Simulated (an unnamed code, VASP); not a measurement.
Na2IBr in VASP and in the unnamed code

File INCAR:

```
  PREC = Accurate
  ENCUT = 520
  EDIFF = 1E-6
  ISMEAR = 0
  SIGMA = 0.01
  LREAL = F
  LASPH = T
  NELM = 80
  ALGO = Normal
  ISIF = 2
  LWAVE = F
  LCHARG = F
  GGA = PE
  NBANDS = 22
```

KPOINTS

```
regular mesh
0
Gamma
  6 6 6
```

POSCAR

```
Na2IBr
1.0
    2.1770836575      1.2569398357      7.1062519956
   -2.1770836575      1.2569398357      7.1062519956
    0.0000000000     -2.5138796714      7.1062519956
Br I Na
1 1 2
Direct
    1.0000000000      0.0000000000      0.0000000000
    0.5000000000      0.5000000000      0.5000000000
    0.2559007394      0.2559007394      0.2559007394
    0.7440992606      0.7440992606      0.7440992606
```

Input for the unnamed code:

```yaml
crystal:
  lattice:
    - [2.1770836575, 1.2569398357, 7.1062519956]
    - [-2.1770836575, 1.2569398357, 7.1062519956]
    - [0.0, -2.5138796714, 7.1062519956]
  atoms:
    - { symbol: Br, position: [1.0, 0.0, 0.0] }
    - { symbol: I, position: [0.5, 0.5, 0.5] }
    - { symbol: Na, position: [0.2559007394, 0.2559007394, 0.2559007394] }
    - { symbol: Na, position: [0.7440992606, 0.7440992606, 0.7440992606] }
kpoints:
  mp_grid: { grid: [6, 6, 6] }
hamiltonian:
  xc: pbe
scf:
  occupations: { method: fixed }
  n_extra_bands: 5
output:
  forces: true
  stress: true
  eigenvalues: true
```

Alike in both runs: task single point; functional PBE; k mesh 6 × 6 × 6; no spin polarisation.

|  | VASP | unnamed code |
| --- | --- | --- |
| version | VASP 6.6.1 | unnamed code |
| potentials or method | VASP PAW PBE potentials, release 64 (Br, I, Na_pv) | plane waves, PAW |
| plane-wave cutoff (eV) | 520 | 420 |
| occupations | gaussian, width 0.01 eV | fixed |
| valence electrons in the cell | 28 | 42 |

```tsv
	VASP	unnamed code	unnamed code less VASP
gap on the k mesh at the Fermi level (eV)	3.41	3.41	+0.003
pressure (GPa)	1.3	1.3	-0.01
rms of the force components (eV/Å)	0.009	0.008	-0.0003
```

Atom by atom the forces differ by 0.000 eV/Å (rms over components). VASP's potentials hold 28 valence electrons a cell and the unnamed code's 42, so a difference there can come from the potentials and not from the codes.

Spin-orbit coupling is off throughout.

Time and hardware:

|  | VASP | unnamed code |
| --- | --- | --- |
| wall time | not given | 6.3 s |
| run on | 1 core | 2 threads |
| processor | Intel Xeon 6975P-C (Granite Rapids) | Arm Neoverse V2 |
| launch command | `mpirun -np 1 vasp_std > vasp.out` | `dft run input.yaml --threads 2 --pin off --max-ram 2764MiB --backend cpu --events-out ev --progress --plain --runs-dir out` |

Each run was timed once on a host shared with other jobs, which can slow it. A time includes anything else that the run computed. The unnamed code was a development build.
